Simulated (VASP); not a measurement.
# Ge (Im-3m) in VASP: further runs, part 3 of 3

VASP 6.6.1.

## 4. Single point, LDA (17.90 Å³/atom)

This run uses another cell than the first one, of 17.90 Å³/atom.

Contents of INCAR:

```
PREC     = Accurate       # precision mode
ENCUT    = 500            # plane-wave cutoff, eV
EDIFF    = 1E-6           # SCF threshold, eV
ISMEAR   = -1             # smearing method
SIGMA    = 0.1            # smearing width, eV
LREAL    = False          # projectors in reciprocal space
LASPH    = True           # aspherical terms in the spheres
NELM     = 120            # most SCF steps
ALGO     = Normal         # electronic algorithm
ISIF     = 2              # what is computed and relaxed
LWAVE    = False          # write WAVECAR
LCHARG   = True           # write CHGCAR
LELF     = True           # ELF
LVHAR    = True         
NBANDS   = 13             # bands
GGA_COMPAT= False
```

Contents of KPOINTS:

```
Automatic mesh
0
Gamma
  18 18 18
```

Contents of POSCAR:

```
Ge
1.0
   -1.6480415715      1.6480415715      1.6480415715
    1.6480415715     -1.6480415715      1.6480415715
    1.6480415715      1.6480415715     -1.6480415715
Ge
1
Direct
    0.0000000000      0.0000000000      0.0000000000
```

Potentials or basis: VASP PAW LDA potentials, release 64 (Ge_d).

Command:

```
$ cat potpaw_LDA.64/Ge_d/POTCAR > POTCAR
$ mpirun -np 1 vasp_std > vasp.out
```

OUTCAR:

```text
PREC = Accurate
   ENCUT = 500
   EDIFF = 1E-6
   ISMEAR = -1
   LREAL = False
   LASPH = True
   NELM = 120
   ISIF = 2

 ion  position               nearest neighbor table
   1  0.000  0.000  0.000-

  LATTYP: Found a body centered cubic cell.
 ALAT       =     3.2960831430

  Lattice vectors:

 A1 = (  -1.6480415715,   1.6480415715,   1.6480415715)
 A2 = (   1.6480415715,  -1.6480415715,   1.6480415715)
 A3 = (   1.6480415715,   1.6480415715,  -1.6480415715)

Analysis of symmetry for initial positions (statically):
=====================================================================
 Subroutine PRICEL returns:
 Original cell was already a primitive cell.

 Routine SETGRP: Setting up the symmetry group for a
 body centered cubic supercell.

 Subroutine GETGRP returns: Found 48 space group operations
 (whereof 48 operations were pure point group operations)
 out of a pool of 48 trial point group operations.

The static configuration has the point symmetry O_h .

Analysis of symmetry for dynamics (positions and initial velocities):
=====================================================================
 Subroutine PRICEL returns:
 Original cell was already a primitive cell.

 Routine SETGRP: Setting up the symmetry group for a
 body centered cubic supercell.

 Subroutine GETGRP returns: Found 48 space group operations
 (whereof 48 operations were pure point group operations)
 out of a pool of 48 trial point group operations.

The dynamic configuration has the point symmetry O_h .

 Subroutine INISYM returns: Found 48 space group operations
 (whereof 48 operations are pure point group operations),
 and found     1 'primitive' translations

----------------------------------------------------------------------------------------

                                     Primitive cell

  volume of cell :      17.9046

  direct lattice vectors                    reciprocal lattice vectors
    -1.648041572  1.648041572  1.648041572     0.000000000  0.303390405  0.303390405
     1.648041572 -1.648041572  1.648041572     0.303390405  0.000000000  0.303390405
     1.648041572  1.648041572 -1.648041572     0.303390405  0.303390405  0.000000000

  length of vectors
     2.854491735  2.854491735  2.854491735     0.429058826  0.429058826  0.429058826

  position of ions in fractional coordinates (direct lattice)
     0.000000000  0.000000000  0.000000000

  ion indices of the primitive-cell ions
   primitive index   ion index
                 1           1

----------------------------------------------------------------------------------------

 KPOINTS: Automatic mesh

Automatic generation of k-mesh.
 Grid dimensions read from file:
 generate k-points for:   18   18   18

 Generating k-lattice:

  Cartesian coordinates                     Fractional coordinates (reciprocal lattice)
     0.000000000  0.016855023  0.016855023     0.055555556  0.000000000  0.000000000
     0.016855023  0.000000000  0.016855023     0.000000000  0.055555556  0.000000000
     0.016855023  0.016855023  0.000000000     0.000000000  0.000000000  0.055555556

  Length of vectors
     0.023836601  0.023836601  0.023836601

  Shift w.r.t. Gamma in fractional coordinates (k-lattice)
     0.000000000  0.000000000  0.000000000

 Subroutine IBZKPT returns following result:
 ===========================================

 Found    195 irreducible k-points:

 Following reciprocal coordinates:
            Coordinates               Weight
  0.000000  0.000000  0.000000      1.000000
  0.055556  0.000000  0.000000     12.000000
  0.111111  0.000000  0.000000     12.000000
  0.166667  0.000000  0.000000     12.000000
  0.222222  0.000000  0.000000     12.000000
  0.277778  0.000000  0.000000     12.000000
[... 16 lines left out ...]
  0.333333  0.111111  0.000000     48.000000
  0.388889  0.111111  0.000000     48.000000
 [... further k-points ...]
   k-points           NKPTS =    195   k-points in BZ     NKDIM =    195   number of bands    NBANDS=     13
   number of dos      NEDOS =    301   number of ions     NIONS =      1
   total plane-waves  NPLWV =  13824
   dimension x,y,z NGX =    24 NGY =   24 NGZ =   24
   dimension x,y,z NGXF=    48 NGYF=   48 NGZF=   48
   ions per type =               1
   NGX,Y,Z   is equivalent  to a cutoff of  13.98, 13.98, 13.98 a.u.
   NGXF,Y,Z  is equivalent  to a cutoff of  27.96, 27.96, 27.96 a.u.
 SYSTEM =  unknown system
   PREC   = accura    normal or accurate (medium, high low for compatibility)
   ISTART =      0    job   : 0-new  1-cont  2-samecut
   ICHARG =      2    charge: 1-file 2-atom 10-const
   ISPIN  =      1    spin polarized calculation?
   LNONCOLLINEAR =      F non collinear calculations
   LSORBIT =      F    spin-orbit coupling
   LASPH  =      T    aspherical Exc in radial PAW
   ENCUT  =  500.0 eV  36.75 Ry    6.06 a.u.   5.20  5.20  5.20*2*pi/ulx,y,z
   NELM   =    120;   NELMIN=  2; NELMDL= -5     # of ELM steps
   EDIFF  = 0.1E-05   stopping-criterion for ELM
   LREAL  =      F    real-space projection
   EDIFFG = 0.1E-04   stopping-criterion for IOM
   NSW    =      0    number of steps for IOM
   IBRION =     -1    ionic relax: 0-MD 1-quasi-New 2-CG
   NFREE  =      0    steps in history (QN), initial steepest desc. (CG)
   ISIF   =      2    stress and relaxation
   ISYM   =      2    0-nonsym 1-usesym 2-fastsym
   POTIM  = 0.5000    time-step for ionic-motion
   TEBEG  =    0.0;   TEEND  =   0.0 temperature during run
   PSTRESS=    0.0 pullay stress
   NELECT =      14.0000    total number of electrons
   NUPDOWN=      -1.0000    fix difference up-down
   EMIN   =  10.00;   EMAX   =-10.00  energy-range for DOS
   EFERMI =   0.00;   METHOD = LEGACY
   ISMEAR =    -1;   SIGMA  =   0.10  broadening in eV -4-tet -1-fermi 0-gaus
   EFERMI_NEDOS =   21; number of points for ismear=-14 and -15
   IALGO  =     38    algorithm
   IMIX   =      4    mixing-type and parameters
     AMIX     =   0.40;   BMIX     =  1.00
     AMIX_MAG =   1.60;   BMIX_MAG =  1.00
  volume/ion in A,a.u.               =      17.90       120.83
  Fermi-wavevector in a.u.,A,eV,Ry     =   1.508213  2.850109 30.949261  2.274706
  Thomas-Fermi vector in A             =   2.618697
   LORBIT       =      0    0 simple, 1 ext, 2 COOP (PROOUT), +10 PAW based schemes
   GGA     = CA    functional components
   LHFCALC =     F    Hartree Fock is set to
   AEXX    =    0.0000 exact exchange contribution
   IVDW    =     0    specifies the selected vdW correction
   LEPSILON=     F    determine dielectric tensor
   LRPA    =     F    only Hartree local field effects (RPA)
 non-spin polarized calculation
  energy-cutoff  :      500.00
  volume of cell :       17.90
 maximum number of plane-waves:       468
 NGX is ok and might be reduce to    24

 number of electron      14.0000006 magnetization

 Free energy of the ion-electron system (eV)
  ---------------------------------------------------
  ext. energy  EPLUGINS =         0.00000000
  ---------------------------------------------------
  free energy    TOTEN  =        -4.88875788 eV

  energy without entropy =       -4.87006566  energy(sigma->0) =       -4.87941177

 E-fermi :   7.0787     XC(G=0): -11.8466

 val. band max:        7.0475186689   @ k =  -0.3333   0.3333   0.2222
 cond. band min:       7.0818032067   @ k =  -0.2778   0.3333   0.0556
 fundamental gap:      0.0342845379
 Fermi energy:         7.0786877371

 k-point     1 :       0.0000    0.0000    0.0000
  band No.  band energies     occupation
      1     -17.7686      2.00000
      2     -17.7686      2.00000
      3     -17.7686      2.00000
      4     -17.6678      2.00000
      5     -17.6678      2.00000
      6      -6.5222      2.00000
      7      16.6439      0.00000
      8      16.6439      0.00000
      9      16.6439      0.00000
     10      22.5016      0.00000
     11      22.5016      0.00000
     12      22.5016      0.00000
     13      24.4563      0.00000

 k-point     2 :       0.0556    0.0000    0.0000
  band No.  band energies     occupation
      1     -17.7696      2.00000
      2     -17.7671      2.00000
      3     -17.7638      2.00000
      4     -17.6690      2.00000
      5     -17.6679      2.00000
      6      -6.4374      2.00000
      7      15.9568      0.00000
      8      16.3058      0.00000
      9      16.5553      0.00000
     10      21.8255      0.00000
     11      21.9110      0.00000
[... 339 lines left out ...]
 k-point    24 :       0.3889    0.1111    0.0000
  band No.  band energies     occupation
      1     -17.7955      2.00000
      2     -17.7551      2.00000
      3     -17.6760      2.00000
      4     -17.6737      2.00000
      5     -17.6197      2.00000
      6      -1.0238      2.00000
      7       2.6559      2.00000
      8       9.8845      0.00000
      9      12.9698      0.00000
     10      17.7897      0.00000
     11      20.0690      0.00000
     12      25.0627      0.00000
     13      27.8993      0.00000

 [... further k-points ...]
[... 5 lines left out ...]
  --------------------------------------------------------------------------------------
  -------------------------------------------------------------------------------------
  Total        0.0123601      0.0123601      0.0123601      0.0000000      0.0000000      0.0000000
  in kB        1.1060324      1.1060324      1.1060324      0.0000000      0.0000000      0.0000000
  external PRESSURE =       1.1060324 kB  Pullay stress =       0.0000000 kB

 VOLUME and BASIS-vectors are now :
 -----------------------------------------------------------------------------
  energy-cutoff  :      500.00
  volume of cell :       17.90
      direct lattice vectors                 reciprocal lattice vectors
    -1.648041572  1.648041572  1.648041572     0.000000000  0.303390405  0.303390405
     1.648041572 -1.648041572  1.648041572     0.303390405  0.000000000  0.303390405
     1.648041572  1.648041572 -1.648041572     0.303390405  0.303390405  0.000000000

 POSITION                                       TOTAL-FORCE (eV/Angst)
 -----------------------------------------------------------------------------------
      0.00000      0.00000      0.00000        -0.000000      0.000000      0.000000
 -----------------------------------------------------------------------------------
    total drift:                                0.000000      0.000000      0.000000

  FREE ENERGIE OF THE ION-ELECTRON SYSTEM (eV)
  ---------------------------------------------------
  free  energy   TOTEN  =        -4.8887578754 eV

  energy  without entropy=       -4.8700656569  energy(sigma->0) =       -4.87941177
```

It used 30 s of CPU time on 1 thread of Intel Xeon 8481C, with other jobs on the host.

Results:

| Item | Value |
| --- | --- |
| Free energy | -4.8888 eV |
| Pressure | 0.1 GPa |
| Band gap on the k mesh | zero (bands 7 and 8 overlap by 12.76 eV) |

## 5. Single point, LDA (7.16 Å³/atom)

This run uses another cell than the first one, of 7.16 Å³/atom.

Contents of INCAR:

```
ALGO = Normal
EDIFF = 1E-6
ENCUT = 500
GGA_COMPAT = False
ISIF = 2
ISMEAR = -1
LASPH = True
LCHARG = False
LREAL = False
LWAVE = False
NBANDS = 13
NELM = 120
PREC = Accurate
SIGMA = 0.1
```

Contents of KPOINTS:

```
k-points
0
Gamma
  18 18 18
```

Contents of POSCAR:

```
Ge
1.0
   -1.2142874121      1.2142874121      1.2142874121
    1.2142874121     -1.2142874121      1.2142874121
    1.2142874121      1.2142874121     -1.2142874121
Ge
1
Direct
    0.0000000000      0.0000000000      0.0000000000
```

Command:

```
$ cat potpaw_LDA.64/Ge_d/POTCAR > POTCAR
$ mpirun -np 1 vasp_std > vasp.out
```

Wall time 8.6 s (1 thread of Intel Xeon 8481C, shared host); peak memory 0.12 GiB.

Results (log left out):

| Item | Value |
| --- | --- |
| Free energy | 3.4384 eV |
| Pressure | 580.5 GPa |
| Band gap on the k mesh | zero (bands 7 and 8 overlap by 26.89 eV) |

Levels at points of the mesh, in eV from the Fermi level:
```csv
k point,band 5,band 6,band 7,band 8,band 9,band 10
"(0.00, 0.00, 0.00)",-26.78,-26.14,21.47,21.47,21.47,25.32
"(0.50, 0.00, 0.00)",-26.13,-14.05,-9.82,10.31,11.05,14.57
"(0.50, 0.50, 0.50)",-26.29,-2.28,-2.28,-2.28,3.39,3.39
```

Caveat: the cell stands under pressure.

## 6. The runs side by side

| level | potentials or basis | cell | gap on the mesh (eV) | pressure (GPa) |
| --- | --- | --- | --- | --- |
| RPBE | VASP PAW PBE potentials, release 64 (Ge_d) | a = 2.339 Å, angles 109.5°, 1 atom | none | 204.9 |
| LDA | VASP PAW LDA potentials, release 64 (Ge_d) | a = 2.806 Å, angles 109.5°, 1 atom | none | 4.5 |
| LDA | VASP PAW LDA potentials, release 64 (Ge_d) | a = 2.854 Å, angles 109.5°, 1 atom | none | 0.1 |
| LDA | VASP PAW LDA potentials, release 64 (Ge_d) | a = 2.103 Å, angles 109.5°, 1 atom | none | 580.5 |

Alike in all rows: task single point; no spin polarisation; k mesh 18 × 18 × 18; cutoff (eV) 500; smearing fermi-dirac 0.1 eV.

Caveats: the cell stands under pressure (at least some runs); the PAW data sets were made with another functional, which shifts forces and pressure a little (at least some runs).

Absolute energies hang on the potentials; compare differences alone.

The gap in the log of VASP goes by the Fermi energy; the results here count the filled bands.